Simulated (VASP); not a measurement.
# PO3 (Pnma) in VASP: single point with PBE

Aim: the single point of PO3 with PBE.

Everything below comes from runs of VASP 6.6.1. Logs are shortened: lines on timing, memory, paths and dates and some standing lists are left out, and cuts for length are marked.

### 1 The cell of the first run

Symmetry: Pnma, No. 62, orthorhombic system. The conventional cell has a = 5.775 Å, b = 6.200 Å, c = 3.949 Å, α = 90.00°, β = 90.00°, γ = 90.00°. Within 2.7 Å of P (site symmetry m) lie 9 O at 2.05 to 2.27 Å. Within 2.7 Å of O (site symmetry m) lie 3 P at 2.05 to 2.27 Å and 10 O at 2.30 to 2.65 Å. O (site symmetry 1) has 3 P at 2.06 to 2.10 Å and 9 O at 2.28 to 2.65 Å within 2.7 Å.

### 2 Single point, PBE

INCAR reads:

```
  PREC = Accurate
  ENCUT = 520
  EDIFF = 1E-7
  ISMEAR = 1
  SIGMA = 0.1957
  LREAL = Auto
  LASPH = T
  NELM = 60
  ALGO = Normal
  ISIF = 2
  LWAVE = F
  LCHARG = T
  GGA = PE
  LELF = T
  LVHAR = T
  NBANDS = 60
```

KPOINTS reads:

```
Automatic mesh
0
Gamma
  5 4 7
```

POSCAR reads:

```
PO3
1.0
    5.7751720000      0.0000000000      0.0000000000
    0.0000000000      6.1999230000      0.0000000000
    0.0000000000      0.0000000000      3.9490130000
P O
4 12
Direct
    0.3670000000      0.2500000000      0.0590000000
    0.1330000000      0.7500000000      0.5590000000
    0.8670000000      0.2500000000      0.4410000000
    0.6330000000      0.7500000000      0.9410000000
    0.5250000000      0.2500000000      0.5840000000
    0.9750000000      0.7500000000      0.0840000000
    0.0250000000      0.2500000000      0.9160000000
    0.4750000000      0.7500000000      0.4160000000
    0.1660000000      0.0660000000      0.3770000000
    0.3340000000      0.9340000000      0.8770000000
    0.6660000000      0.4340000000      0.1230000000
    0.8340000000      0.5660000000      0.6230000000
    0.8340000000      0.9340000000      0.6230000000
    0.6660000000      0.0660000000      0.1230000000
    0.3340000000      0.5660000000      0.8770000000
    0.1660000000      0.4340000000      0.3770000000
```

Potentials or basis: VASP PAW PBE potentials, release 64 (P, O).

Run with:

```console
> cat potpaw_PBE.64/P/POTCAR potpaw_PBE.64/O/POTCAR > POTCAR
> mpirun -np 1 vasp_std > vasp.out
```

OUTCAR:

```text
PREC = Accurate
   ENCUT = 520
   EDIFF = 1E-7
   ISMEAR = 1
   LREAL = Auto
   LASPH = T
   NELM = 60
   ISIF = 2
   GGA = PE

 ion  position               nearest neighbor table
   1  0.367  0.250  0.059-   7 2.05   9 2.06  16 2.06  14 2.08  11 2.08   5 2.09  15 2.10  10 2.10
                             5 2.27
   2  0.133  0.750  0.559-   8 2.05  10 2.06  15 2.06  13 2.08  12 2.08   6 2.09   9 2.10  16 2.10
                             6 2.27
   3  0.867  0.250  0.441-   5 2.05  11 2.06  14 2.06   9 2.08  16 2.08   7 2.09  12 2.10  13 2.10
                             7 2.27
   4  0.633  0.750  0.941-   6 2.05  12 2.06  13 2.06  10 2.08  15 2.08   8 2.09  14 2.10  11 2.10
                             8 2.27
   5  0.525  0.250  0.584-   3 2.05   1 2.09   1 2.27
   6  0.975  0.750  0.084-   4 2.05   2 2.09   2 2.27
   7  0.025  0.250  0.916-   1 2.05   3 2.09   3 2.27
   8  0.475  0.750  0.416-   2 2.05   4 2.09   4 2.27
   9  0.166  0.066  0.377-   1 2.06   3 2.08   2 2.10
  10  0.334  0.934  0.877-   2 2.06   4 2.08   1 2.10
  11  0.666  0.434  0.123-   3 2.06   1 2.08   4 2.10
  12  0.834  0.566  0.623-   4 2.06   2 2.08   3 2.10
  13  0.834  0.934  0.623-   4 2.06   2 2.08   3 2.10
  14  0.666  0.066  0.123-   3 2.06   1 2.08   4 2.10
  15  0.334  0.566  0.877-   2 2.06   4 2.08   1 2.10
  16  0.166  0.434  0.377-   1 2.06   3 2.08   2 2.10

  LATTYP: Found a simple orthorhombic cell.
 ALAT       =     3.9490130000
 B/A-ratio  =     1.4624342842
 C/A-ratio  =     1.5699930590

  Lattice vectors:

 A1 = (   0.0000000000,   0.0000000000,   3.9490130000)
 A2 = (   5.7751720000,   0.0000000000,   0.0000000000)
 A3 = (   0.0000000000,   6.1999230000,   0.0000000000)

Analysis of symmetry for initial positions (statically):
=====================================================================
 Subroutine PRICEL returns:
 Original cell was already a primitive cell.

 Routine SETGRP: Setting up the symmetry group for a
 simple orthorhombic supercell.

 Subroutine GETGRP returns: Found  8 space group operations
 (whereof  2 operations were pure point group operations)
 out of a pool of  8 trial point group operations.

The static configuration has the point symmetry S_2 .
 The point group associated with its full space group is D_2h.

Analysis of symmetry for dynamics (positions and initial velocities):
=====================================================================
 Subroutine PRICEL returns:
 Original cell was already a primitive cell.

 Routine SETGRP: Setting up the symmetry group for a
 simple orthorhombic supercell.

 Subroutine GETGRP returns: Found  8 space group operations
 (whereof  2 operations were pure point group operations)
 out of a pool of  8 trial point group operations.

The dynamic configuration has the point symmetry S_2 .
 The point group associated with its full space group is D_2h.

 Subroutine INISYM returns: Found  8 space group operations
 (whereof  2 operations are pure point group operations),
 and found     1 'primitive' translations

----------------------------------------------------------------------------------------

                                     Primitive cell

  volume of cell :     141.3969

  direct lattice vectors                    reciprocal lattice vectors
     5.775172000  0.000000000  0.000000000     0.173155016  0.000000000  0.000000000
     0.000000000  6.199923000  0.000000000     0.000000000  0.161292326  0.000000000
     0.000000000  0.000000000  3.949013000     0.000000000  0.000000000  0.253227832

  length of vectors
     5.775172000  6.199923000  3.949013000     0.173155016  0.161292326  0.253227832

  position of ions in fractional coordinates (direct lattice)
     0.367000000  0.250000000  0.059000000
     0.133000000  0.750000000  0.559000000
     0.867000000  0.250000000  0.441000000
     0.633000000  0.750000000  0.941000000
     0.525000000  0.250000000  0.584000000
     0.975000000  0.750000000  0.084000000
[... 8 lines left out ...]
     0.334000000  0.566000000  0.877000000
     0.166000000  0.434000000  0.377000000

  ion indices of the primitive-cell ions
   primitive index   ion index
                 1           1
                 2           2
                 3           3
                 4           4
                 5           5
                 6           6
[... 8 lines left out ...]
                15          15
                16          16

----------------------------------------------------------------------------------------

 KPOINTS: Automatic mesh

Automatic generation of k-mesh.
 Grid dimensions read from file:
 generate k-points for:    5    4    7

 Generating k-lattice:

  Cartesian coordinates                     Fractional coordinates (reciprocal lattice)
     0.034631003  0.000000000  0.000000000     0.200000000  0.000000000  0.000000000
     0.000000000  0.040323081  0.000000000     0.000000000  0.250000000  0.000000000
     0.000000000  0.000000000  0.036175405     0.000000000  0.000000000  0.142857143

  Length of vectors
     0.034631003  0.040323081  0.036175405

  Shift w.r.t. Gamma in fractional coordinates (k-lattice)
     0.000000000  0.000000000  0.000000000

 Subroutine IBZKPT returns following result:
 ===========================================

 Found     36 irreducible k-points:

 Following reciprocal coordinates:
            Coordinates               Weight
  0.000000  0.000000  0.000000      1.000000
  0.200000  0.000000  0.000000      2.000000
  0.400000  0.000000  0.000000      2.000000
  0.000000  0.250000  0.000000      2.000000
  0.200000  0.250000  0.000000      4.000000
  0.400000  0.250000  0.000000      4.000000
[... 16 lines left out ...]
  0.200000  0.250000  0.285714      8.000000
  0.400000  0.250000  0.285714      8.000000
 [... further k-points ...]
   k-points           NKPTS =     36   k-points in BZ     NKDIM =     36   number of bands    NBANDS=     60
   number of dos      NEDOS =    301   number of ions     NIONS =     16
   total plane-waves  NPLWV =  69120
   dimension x,y,z NGX =    48 NGY =   48 NGZ =   30
   dimension x,y,z NGXF=    96 NGYF=   96 NGZF=   60
   ions per type =               4  12
   NGX,Y,Z   is equivalent  to a cutoff of  13.82, 12.87, 12.63 a.u.
   NGXF,Y,Z  is equivalent  to a cutoff of  27.63, 25.74, 25.26 a.u.
 SYSTEM =  unknown system
   PREC   = accura    normal or accurate (medium, high low for compatibility)
   ISTART =      0    job   : 0-new  1-cont  2-samecut
   ICHARG =      2    charge: 1-file 2-atom 10-const
   ISPIN  =      1    spin polarized calculation?
   LNONCOLLINEAR =      F non collinear calculations
   LSORBIT =      F    spin-orbit coupling
   LASPH  =      T    aspherical Exc in radial PAW
   ENCUT  =  520.0 eV  38.22 Ry    6.18 a.u.  10.74 11.53  7.34*2*pi/ulx,y,z
   NELM   =     60;   NELMIN=  2; NELMDL= -5     # of ELM steps
   EDIFF  = 0.1E-06   stopping-criterion for ELM
   LREAL  =      T    real-space projection
   EDIFFG = 0.1E-05   stopping-criterion for IOM
   NSW    =      0    number of steps for IOM
   IBRION =     -1    ionic relax: 0-MD 1-quasi-New 2-CG
   NFREE  =      0    steps in history (QN), initial steepest desc. (CG)
   ISIF   =      2    stress and relaxation
   ISYM   =      2    0-nonsym 1-usesym 2-fastsym
   POTIM  = 0.5000    time-step for ionic-motion
   TEBEG  =    0.0;   TEEND  =   0.0 temperature during run
   PSTRESS=    0.0 pullay stress
   NELECT =      92.0000    total number of electrons
   NUPDOWN=      -1.0000    fix difference up-down
   EMIN   =  10.00;   EMAX   =-10.00  energy-range for DOS
   EFERMI =   0.00;   METHOD = LEGACY
   ISMEAR =     1;   SIGMA  =   0.20  broadening in eV -4-tet -1-fermi 0-gaus
   EFERMI_NEDOS =   21; number of points for ismear=-14 and -15
   IALGO  =     38    algorithm
   IMIX   =      4    mixing-type and parameters
     AMIX     =   0.40;   BMIX     =  1.00
     AMIX_MAG =   1.60;   BMIX_MAG =  1.00
  volume/ion in A,a.u.               =       8.84        59.64
  Fermi-wavevector in a.u.,A,eV,Ry     =   1.418592  2.680750 27.380409  2.012403
  Thomas-Fermi vector in A             =   2.539701
   LORBIT       =      0    0 simple, 1 ext, 2 COOP (PROOUT), +10 PAW based schemes
   GGA     = PE    functional components
   LHFCALC =     F    Hartree Fock is set to
   AEXX    =    0.0000 exact exchange contribution
   IVDW    =     0    specifies the selected vdW correction
   LEPSILON=     F    determine dielectric tensor
   LRPA    =     F    only Hartree local field effects (RPA)
 non-spin polarized calculation
 Methfessel and Paxton  Order N= 1 SIGMA  =   0.20
  energy-cutoff  :      520.00
  volume of cell :      141.40
 maximum number of plane-waves:      3853
 NGX is ok and might be reduce to    48

 number of electron      91.9999985 magnetization

 Free energy of the ion-electron system (eV)
  ---------------------------------------------------
  ext. energy  EPLUGINS =         0.00000000
  ---------------------------------------------------
  free energy    TOTEN  =       -76.93676955 eV

  energy without entropy =      -76.95228216  energy(sigma->0) =      -76.94194042

 E-fermi :   5.5053     XC(G=0): -11.9535

 val. band max:        5.4982953640   @ k =   0.2000   0.5000   0.0000
 cond. band min:       5.5120114357   @ k =   0.2000   0.0000   0.2857
 fundamental gap:      0.0137160717
 Fermi energy:         5.5052974374

 k-point     1 :       0.0000    0.0000    0.0000
  band No.  band energies     occupation
      1     -15.6314      2.00000
      2     -13.4010      2.00000
      3     -13.3981      2.00000
      4     -13.2858      2.00000
      5     -13.2724      2.00000
      6     -11.9402      2.00000
[... 50 lines left out ...]
     57      11.2839      0.00000
     58      11.8212      0.00000

 k-point     2 :       0.2000    0.0000    0.0000
  band No.  band energies     occupation
      1     -15.5181      2.00000
      2     -14.0095      2.00000
      3     -13.3210      2.00000
      4     -13.2079      2.00000
      5     -12.8903      2.00000
      6     -12.2276      2.00000
[... 50 lines left out ...]
     57      11.1480      0.00000
     58      11.6532      0.00000

 k-point     3 :       0.4000    0.0000    0.0000
  band No.  band energies     occupation
      1     -15.1863      2.00000
      2     -14.6638      2.00000
      3     -13.1170      2.00000
      4     -12.9831      2.00000
      5     -12.8902      2.00000
      6     -12.6384      2.00000
[... 1216 lines left out ...]
      3     -13.5495      2.00000
      4     -12.9600      2.00000
      5     -12.4974      2.00000
      6     -12.1081      2.00000
[... 50 lines left out ...]
     57      11.4510      0.00000
     58      11.5058      0.00000

 k-point    24 :       0.4000    0.2500    0.2857
  band No.  band energies     occupation
      1     -14.5867      2.00000
      2     -14.1215      2.00000
      3     -13.5664      2.00000
      4     -13.2249      2.00000
      5     -12.3882      2.00000
      6     -12.2088      2.00000
[... 50 lines left out ...]
     57      11.3438      0.00000
     58      11.4112      0.00000

 [... further k-points ...]

 [bands above 58 left out]

------------------------ aborting loop because EDIFF is reached ----------------------------------------

  FORCE on cell =-STRESS in cart. coord.  units (eV):
  Direction    XX          YY          ZZ          XY          YZ          ZX
  --------------------------------------------------------------------------------------
  -------------------------------------------------------------------------------------
  Total      -34.8612939    -13.4478587     -9.3197722      0.0000000      0.0000000     -0.0000000
  in kB     -395.0156499   -152.3785858   -105.6029619      0.0000000      0.0000000     -0.0000000
  external PRESSURE =    -217.6657326 kB  Pullay stress =       0.0000000 kB

 VOLUME and BASIS-vectors are now :
 -----------------------------------------------------------------------------
  energy-cutoff  :      520.00
  volume of cell :      141.40
      direct lattice vectors                 reciprocal lattice vectors
     5.775172000  0.000000000  0.000000000     0.173155016  0.000000000  0.000000000
     0.000000000  6.199923000  0.000000000     0.000000000  0.161292326  0.000000000
     0.000000000  0.000000000  3.949013000     0.000000000  0.000000000  0.253227832

 POSITION                                       TOTAL-FORCE (eV/Angst)
 -----------------------------------------------------------------------------------
      2.11949      1.54998      0.23299         0.078061      0.000000     -0.222513
      0.76810      4.64994      2.20750        -0.078061      0.000000     -0.222513
      5.00707      1.54998      1.74151         0.078061     -0.000000      0.222513
      3.65568      4.64994      3.71602        -0.078061      0.000000      0.222513
      3.03197      1.54998      2.30622         0.717561     -0.000000      1.198830
      5.63079      4.64994      0.33172        -0.717561      0.000000      1.198830
[... 8 lines left out ...]
      1.92891      3.50916      3.46328         0.532460      0.268920     -0.574220
      0.95868      2.69077      1.48878        -0.532460     -0.268920     -0.574220
 -----------------------------------------------------------------------------------
    total drift:                               -0.000000      0.000000      0.000000

  FREE ENERGIE OF THE ION-ELECTRON SYSTEM (eV)
  ---------------------------------------------------
  free  energy   TOTEN  =       -76.9367695471 eV

  energy  without entropy=      -76.9522821625  energy(sigma->0) =      -76.94194042
```

Wall time 7.9 min (1 thread of Intel Xeon Platinum 8259CL at 2.50GHz (Skylake/Cascade Lake), shared host); peak memory 0.34 GiB.

Results:

* Free energy: -76.9368 eV
* Pressure: -21.8 GPa
* Largest force: 1.397 eV/Å
* Band gap on the k mesh: zero (bands 46 and 47 overlap by 0.16 eV)

Forces in eV/Å, atoms in the order of the input:
```
P    0.078  0.000 -0.223
P   -0.078  0.000 -0.223
P    0.078  0.000  0.223
P   -0.078  0.000  0.223
O    0.718  0.000  1.199
O   -0.718  0.000  1.199
O    0.718  0.000 -1.199
O   -0.718  0.000 -1.199
O   -0.532  0.269 -0.574
O    0.532 -0.269 -0.574
O   -0.532 -0.269  0.574
O    0.532  0.269  0.574
O    0.532 -0.269  0.574
O   -0.532  0.269  0.574
O    0.532  0.269 -0.574
O   -0.532 -0.269 -0.574
```

Stress tensor (GPa, compression positive):
```
-39.50   0.00   0.00
  0.00 -15.24   0.00
  0.00   0.00 -10.56
```

Levels at points of the mesh, in eV from the Fermi level:
```csv
k point,band 42,band 43,band 44,band 45,band 46,band 47,band 48,band 49,band 50,band 51
"(0.00, 0.00, 0.00)",-1.10,-0.94,-0.42,-0.09,0.10,0.10,0.30,0.35,1.53,1.53
"(0.00, 0.50, 0.00)",-0.96,-0.63,-0.63,0.03,0.03,0.09,0.09,0.27,0.27,1.72
```

Caveat: the stress differs along the axes, from -40 to -11 GPa; forces of over 1 eV/Å act on the atoms, so gaps and moduli don't describe the material at rest.
